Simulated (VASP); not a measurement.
# Si3Sn2 (P-4m2) in VASP: notebook, part 2 of 2

VASP 6.6.1. The steps go on from the part before.

## Step 3: Single point, PBE

Contents of INCAR:

```
SYSTEM = Si3Sn2
PREC = Accurate ; ENCUT = 500
EDIFF = 1E-6 ; ISMEAR = 0
SIGMA = 0.2 ; LREAL = .FALSE.
LASPH = .TRUE. ; NELM = 120
ALGO = Normal ; ISIF = 2
LWAVE = .FALSE. ; LCHARG = .FALSE.
GGA = PE ; NBANDS = 28
GGA_COMPAT = .FALSE.
```

Contents of KPOINTS:

```
regular mesh
0
G
  5 5 3
  0 0 0
```

Contents of POSCAR:

```
Si3Sn2
1.0
    4.0240717947      0.0000000000      0.0000000000
    0.0000000000      4.0240717947      0.0000000000
    0.0000000000      0.0000000000      6.6704044287
Si Sn
3 2
Direct
    0.0000000000      0.0000000000      0.0000000000
    0.5000000000      0.0000000000      0.7789075426
    0.0000000000      0.5000000000      0.2210924574
    0.5000000000      0.0000000000      0.3488224969
    0.0000000000      0.5000000000      0.6511775031
```

Potentials or basis: VASP PAW PBE potentials, release 64 (Si, Sn_d).

Run with:

```console
$ cat potpaw_PBE.64/Si/POTCAR potpaw_PBE.64/Sn_d/POTCAR > POTCAR
$ mpirun -np 1 vasp_std > vasp.out
```

OUTCAR:

```text
SYSTEM = Si3Sn2
   PREC = Accurate
   ENCUT = 500
   EDIFF = 1E-6
   ISMEAR = 0
   LREAL = .FALSE.
   LASPH = .TRUE.
   NELM = 120
   ISIF = 2
   GGA = PE

 ion  position               nearest neighbor table
   1  0.000  0.000  0.000-   2 2.49   3 2.49   3 2.49   2 2.49   4 3.08   5 3.08   5 3.08   4 3.08

   2  0.500  0.000  0.779-   1 2.49   1 2.49   4 2.87   5 2.97   5 2.97   5 2.97   5 2.97
   3  0.000  0.500  0.221-   1 2.49   1 2.49   5 2.87   4 2.97   4 2.97   4 2.97   4 2.97
   4  0.500  0.000  0.349-   2 2.87   3 2.97   3 2.97   3 2.97   3 2.97   1 3.08   1 3.08   5 3.49
                             5 3.49   5 3.49   5 3.49
   5  0.000  0.500  0.651-   3 2.87   2 2.97   2 2.97   2 2.97   2 2.97   1 3.08   1 3.08   4 3.49
                             4 3.49   4 3.49   4 3.49

  LATTYP: Found a simple tetragonal cell.
 ALAT       =     4.0240717947
 C/A-ratio  =     1.6576256014

  Lattice vectors:

 A1 = (   4.0240717947,   0.0000000000,   0.0000000000)
 A2 = (   0.0000000000,   4.0240717947,   0.0000000000)
 A3 = (   0.0000000000,   0.0000000000,   6.6704044287)

Analysis of symmetry for initial positions (statically):
=====================================================================
 Subroutine PRICEL returns:
 Original cell was already a primitive cell.

 Routine SETGRP: Setting up the symmetry group for a
 simple tetragonal supercell.

 Subroutine GETGRP returns: Found  8 space group operations
 (whereof  8 operations were pure point group operations)
 out of a pool of 16 trial point group operations.

The static configuration has the point symmetry D_2d.

Analysis of symmetry for dynamics (positions and initial velocities):
=====================================================================
 Subroutine PRICEL returns:
 Original cell was already a primitive cell.

 Routine SETGRP: Setting up the symmetry group for a
 simple tetragonal supercell.
[... 116 lines left out ...]
   IMIX   =      4    mixing-type and parameters
     AMIX     =   0.40;   BMIX     =  1.00
     AMIX_MAG =   1.60;   BMIX_MAG =  1.00
  volume/ion in A,a.u.               =      21.60       145.78
  Fermi-wavevector in a.u.,A,eV,Ry     =   1.175620  2.221600 18.804372  1.382082
  Thomas-Fermi vector in A             =   2.311998
   LORBIT       =      0    0 simple, 1 ext, 2 COOP (PROOUT), +10 PAW based schemes
   GGA     = PE    functional components
   LHFCALC =     F    Hartree Fock is set to
   AEXX    =    0.0000 exact exchange contribution
   IVDW    =     0    specifies the selected vdW correction
   LEPSILON=     F    determine dielectric tensor
   LRPA    =     F    only Hartree local field effects (RPA)
 non-spin polarized calculation
 Gauss-broadening in eV      SIGMA  =   0.20
  energy-cutoff  :      500.00
  volume of cell :      108.01
 maximum number of plane-waves:      2756
 NGX is ok and might be reduce to    30
   NGX = 15   NGY = 15   NGZ = 25

 number of electron      40.0000033 magnetization

 Free energy of the ion-electron system (eV)
  ---------------------------------------------------
  ext. energy  EPLUGINS =         0.00000000
  ---------------------------------------------------
  free energy    TOTEN  =       -22.19730291 eV

  energy without entropy =      -22.14548230  energy(sigma->0) =      -22.17139260

 E-fermi :   7.7142     XC(G=0): -10.2251

 val. band max:        7.6210454847   @ k =   0.4000   0.2000   0.0000
 cond. band min:       7.7161456153   @ k =   0.4000   0.0000   0.3333
 fundamental gap:      0.0951001306
 Fermi energy:         7.7142419531

 k-point     1 :       0.0000    0.0000    0.0000
  band No.  band energies     occupation
      1     -13.7993      2.00000
      2     -13.7747      2.00000
      3     -13.7733      2.00000
      4     -13.7733      2.00000
      5     -13.7651      2.00000
      6     -13.7360      2.00000
[... 361 lines left out ...]
     27      14.0855      0.00000
     28      14.8710      0.00000

------------------------ aborting loop because EDIFF is reached ----------------------------------------

  FORCE on cell =-STRESS in cart. coord.  units (eV):
  Direction    XX          YY          ZZ          XY          YZ          ZX
  --------------------------------------------------------------------------------------
  -------------------------------------------------------------------------------------
  Total        0.0724527      0.0724527     -0.1969967      0.0000000     -0.0000000      0.0000000
  in kB        1.0746863      1.0746863     -2.9220385      0.0000000     -0.0000000      0.0000000
  external PRESSURE =      -0.2575553 kB  Pullay stress =       0.0000000 kB

 VOLUME and BASIS-vectors are now :
 -----------------------------------------------------------------------------
  energy-cutoff  :      500.00
  volume of cell :      108.01
      direct lattice vectors                 reciprocal lattice vectors
     4.024071795  0.000000000  0.000000000     0.248504513  0.000000000  0.000000000
     0.000000000  4.024071795  0.000000000     0.000000000  0.248504513  0.000000000
     0.000000000  0.000000000  6.670404429     0.000000000  0.000000000  0.149915947

 POSITION                                       TOTAL-FORCE (eV/Angst)
 -----------------------------------------------------------------------------------
      0.00000      0.00000      0.00000         0.000000     -0.000000      0.000000
      2.01204      0.00000      5.19563         0.000000     -0.000000     -0.022065
      0.00000      2.01204      1.47478         0.000000     -0.000000      0.022065
      2.01204      0.00000      2.32679        -0.000000      0.000000      0.036795
      0.00000      2.01204      4.34362         0.000000     -0.000000     -0.036795
 -----------------------------------------------------------------------------------
    total drift:                                0.000000      0.000000     -0.000000

  FREE ENERGIE OF THE ION-ELECTRON SYSTEM (eV)
  ---------------------------------------------------
  free  energy   TOTEN  =       -22.1973029114 eV

  energy  without entropy=      -22.1454822956  energy(sigma->0) =      -22.17139260
```

OSZICAR:

```text
N       E                     dE             d eps       ncg     rms          rms(c)
DAV:   1     0.311286136469E+03    0.31129E+03   -0.18464E+04   684   0.173E+03
DAV:   2     0.152386250345E+02   -0.29605E+03   -0.28864E+03   672   0.448E+02
DAV:   3    -0.210100073445E+02   -0.36249E+02   -0.35541E+02   808   0.139E+02
DAV:   4    -0.224563769021E+02   -0.14464E+01   -0.14395E+01   840   0.282E+01
DAV:   5    -0.224981852993E+02   -0.41808E-01   -0.41780E-01   924   0.514E+00    0.498E+00
DAV:   6    -0.222309608238E+02    0.26722E+00   -0.52668E-01   872   0.518E+00    0.287E+00
DAV:   7    -0.222004555656E+02    0.30505E-01   -0.22270E-01   816   0.215E+00    0.102E+00
DAV:   8    -0.221973643068E+02    0.30913E-02   -0.13840E-02   836   0.749E-01    0.265E-01
DAV:   9    -0.221972336844E+02    0.13062E-03   -0.21751E-03   760   0.284E-01    0.986E-02
DAV:  10    -0.221972956757E+02   -0.61991E-04   -0.28788E-04   904   0.840E-02    0.306E-02
DAV:  11    -0.221973020002E+02   -0.63245E-05   -0.35703E-05   756   0.381E-02    0.128E-02
DAV:  12    -0.221973028169E+02   -0.81670E-06   -0.12363E-05   736   0.154E-02    0.460E-03
DAV:  13    -0.221973029114E+02   -0.94465E-07   -0.27432E-06   628   0.145E-02
   1 F= -.22197303E+02 E0= -.22171393E+02  d E =-.518206E-01
```

Run time: 49 s. Hardware: 1 thread of Intel Xeon 8481C, shared host; peak memory 0.2 GiB.

Results:

```
Free energy            : -22.1973 eV
Pressure               : 0.0 GPa
Largest force          : 0.037 eV/Å
Band gap on the k mesh : zero (bands 20 and 21 overlap by 2.36 eV)
```

Forces in eV/Å, atoms in the order of the input:
```
Si   0.000  0.000  0.000
Si   0.000  0.000 -0.022
Si   0.000  0.000  0.022
Sn   0.000  0.000  0.037
Sn   0.000  0.000 -0.037
```

Stress tensor (GPa, compression positive):
```
 0.11  0.00  0.00
 0.00  0.11  0.00
 0.00  0.00 -0.29
```

Levels at points of the mesh, in eV from the Fermi level:
| k point | band 18 | band 19 | band 20 | band 21 | band 22 | band 23 |
| --- | --- | --- | --- | --- | --- | --- |
| (0.00, 0.00, 0.00) | -0.80 | -0.67 | -0.67 | 0.18 | 1.03 | 1.04 |

Caveat: spin-orbit coupling is left out, which moves the levels of the heavy elements.

## Step 4: Relaxation of shape and atoms at fixed volume, PBE (22.40 Å³/atom)

This run uses another cell than the first one, of 22.40 Å³/atom.

Contents of INCAR:

```
SYSTEM = Si3Sn2
PREC     = Accurate       ! precision mode
ENCUT    = 500            ! plane-wave cutoff, eV
EDIFF    = 1E-7           ! SCF threshold, eV
ISMEAR   = 0              ! smearing method
SIGMA    = 0.1            ! smearing width, eV
LREAL    = .FALSE.        ! projectors in reciprocal space
LASPH    = .TRUE.         ! aspherical terms in the spheres
NELM     = 120            ! most SCF steps
ALGO     = Normal         ! electronic algorithm
ISIF     = 4              ! what is computed and relaxed
LWAVE    = .FALSE.        ! write WAVECAR
LCHARG   = .FALSE.        ! write CHGCAR
GGA      = PE             ! functional
IBRION   = 2              ! ionic algorithm
NSW      = 50             ! ionic steps
EDIFFG   = -0.01          ! ionic threshold
GGA_COMPAT= .FALSE.      
NELMIN   = 4
```

Contents of KPOINTS:

```
regular mesh
0
G
  8 8 6
  0 0 0
```

Contents of POSCAR:

```
Si3Sn2
1.0
    3.9635025019      0.0000000000      0.0000000000
    0.0000000000      3.9635025019      0.0000000000
    0.0000000000      0.0000000000      7.1308432083
Si Sn
3 2
Direct
    0.0000000000      0.0000000000      0.0000000000
    0.5000000000      0.0000000000      0.7854441633
    0.0000000000      0.5000000000      0.2145558367
    0.5000000000      0.0000000000      0.3556698482
    0.0000000000      0.5000000000      0.6443301518
```

Run with:

```console
$ cat potpaw_PBE.64/Si/POTCAR potpaw_PBE.64/Sn_d/POTCAR > POTCAR
$ mpirun -np 1 vasp_std > vasp.out
```

Wall time 38 min (1 thread of Oxide Virtual Turin-like, shared host); peak memory 0.26 GiB.

The run converged. Its results:

```yaml
Free_energy: -22.3750 eV
Energy_gained_by_relaxing: 33.7 meV/atom
Ionic_steps: 28
Pressure_after_relaxing: -0.6 GPa
```

Stress tensor (GPa, compression positive):
```
-0.59  0.00  0.00
 0.00 -0.59  0.00
 0.00  0.00 -0.49
```

The path:
```csv
step,energy change (eV),largest force (eV/Å),pressure (GPa),volume (Å³)
1,0.0000,0.0359,-1.82,112.02
2,-0.0001,0.0300,-1.80,112.02
3,-0.0005,0.0127,-1.78,112.02
4,-0.0006,0.0209,-1.74,112.02
5,-0.0006,0.0155,-1.75,112.02
6,-0.0008,0.0109,-1.75,112.02
7,-0.0011,0.0123,-1.74,112.02
8,-0.0010,0.0461,-1.77,112.02
9,-0.0012,0.0255,-1.75,112.02
10,-0.0013,0.0201,-1.74,112.02
11,-0.0016,0.0137,-1.73,112.02
12,-0.0054,0.0191,-1.71,112.02
13,-0.0254,0.0790,-1.56,112.02
14,-0.1049,0.1697,-1.21,112.02
15,0.0748,0.8711,0.90,112.02
16,-0.1233,0.2832,-0.79,112.02
17,-0.1241,0.3370,-0.67,112.02
18,-0.1242,0.3175,-0.71,112.02
19,-0.1328,0.2594,-0.77,112.02
20,-0.1501,0.2197,-0.93,112.02
21,-0.1435,0.2595,-1.13,112.02
22,-0.1542,0.2055,-1.02,112.02
23,-0.1578,0.1769,-0.98,112.02
24,-0.1652,0.0928,-0.83,112.02
25,-0.1658,0.0666,-0.50,112.02
26,-0.1677,0.0510,-0.66,112.02
27,-0.1682,0.0304,-0.62,112.02
28,-0.1685,0.0006,-0.56,112.02
```

Final structure:
```
CELL_PARAMETERS angstrom
3.65232 0.00000 0.00000
0.00000 3.65232 0.00000
0.00000 0.00000 8.39770
ATOMIC_POSITIONS crystal
Si 0.00000 0.00000 0.00000
Si 0.50000 0.00000 0.81674
Si 0.00000 0.50000 0.18326
Sn 0.50000 0.00000 0.35018
Sn 0.00000 0.50000 0.64982
```

Levels at points of the mesh, in eV from the Fermi level:
| k point | band 16 | band 17 | band 18 | band 19 | band 20 | band 21 | band 22 | band 23 | band 24 |
| --- | --- | --- | --- | --- | --- | --- | --- | --- | --- |
| (0.00, 0.00, 0.00) | -1.70 | -1.70 | 0.24 | 0.24 | 0.77 | 1.31 | 1.77 | 1.96 | 1.96 |
| (0.50, 0.00, 0.00) | -4.67 | -1.70 | -0.58 | -0.49 | -0.06 | 1.40 | 1.93 | 2.95 | 3.01 |
| (0.50, 0.50, 0.00) | -4.73 | -4.15 | -3.04 | -2.81 | -2.45 | -2.45 | -0.13 | 1.18 | 1.53 |
| (0.00, 0.00, 0.50) | -1.61 | -0.66 | -0.54 | -0.17 | -0.17 | 1.09 | 2.18 | 3.01 | 3.01 |
| (0.50, 0.00, 0.50) | -3.65 | -3.52 | -2.48 | -0.57 | 1.97 | 2.14 | 2.54 | 2.81 | 3.35 |
| (0.50, 0.50, 0.50) | -5.05 | -3.87 | -3.55 | -1.66 | -1.66 | -1.42 | -0.85 | -0.02 | -0.02 |

Caveat: the highest band is partly filled, so the run has too few bands; a cell axis changed by over 15 % at a fixed basis, so the end point is rough; spin-orbit coupling is left out, which moves the levels of the heavy elements.

## Step 5: Summary

```csv
task,cell,k mesh,smearing,gap on the mesh (eV),pressure (GPa),largest force (eV/Å)
single point,"a = 4.024, b = 4.024, c = 6.670 Å, 5 atoms, atomic positions A",4 × 4 × 4,gaussian 0.1 eV,none,0.5,0.24
single point,"a = 4.024, b = 4.024, c = 6.670 Å, 5 atoms, atomic positions A",5 × 5 × 3,gaussian 0.2 eV,none,0.0,0.04
relaxation of shape and atoms at fixed volume,"relaxed from a = 3.964, b = 3.964, c = 7.131 Å, 5 atoms, atomic positions B",8 × 8 × 6,gaussian 0.1 eV,-,-0.6,-
```

Alike in all rows: level PBE; potentials or basis VASP PAW PBE potentials, release 64 (Si, Sn_d); no spin polarisation; cutoff (eV) 500.

Caveats: some runs use coarse meshes; spin-orbit coupling is left out, which moves the levels of the heavy elements; the highest band is partly filled, so the run has too few bands (at least some runs); a cell axis changed by over 15 % at a fixed basis, so the end point is rough (at least some runs).

Absolute energies hang on the potentials; compare differences alone.

The gap in the log of VASP goes by the Fermi energy; the results here count the filled bands.